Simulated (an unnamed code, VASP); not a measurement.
**Two plane-wave programs on AlW**

```xyz
8
Lattice="6.1021 0.0000 0.0000 0.0000 5.6095 0.0000 0.0000 0.0000 3.1771" Properties=species:S:1:pos:R:3 pbc="T T T"
W     1.0679    0.0000    0.7943
W     5.0342    0.0000    2.3828
W     4.1189    2.8048    2.3828
W     1.9832    2.8048    0.7943
Al    3.7833    1.1219    0.7943
Al    2.3188    4.4876    2.3828
Al    0.7323    1.6829    2.3828
Al    5.3698    3.9267    0.7943
```

Alike in both runs: task single point; functional r2SCAN; k mesh 3 × 4 × 6; collinear spin.

|  | VASP | unnamed code |
| --- | --- | --- |
| version | VASP 6.6.1 | unnamed code |
| potentials or method | VASP PAW PBE potentials, release 64 (W_sv, Al) | PAW plane waves |
| plane-wave cutoff (eV) | 520 | 500 |
| occupations | fermi-dirac, width 0.1 eV | fermi-dirac |
| valence electrons in the cell | 68 | 68 |

```csv
,VASP,unnamed code,unnamed code less VASP
rms of the force components (eV/Å),1.842,1.847,+0.0055
net moment per atom (μB),0.00,0.00,0.000
```

VASP's potentials were made for PBE, not for r2SCAN. Atom by atom the forces differ by 0.018 eV/Å (rms over components). The unnamed code's warnings: seeded moment not kept, stability check not made.

Neither program's run includes spin-orbit coupling.
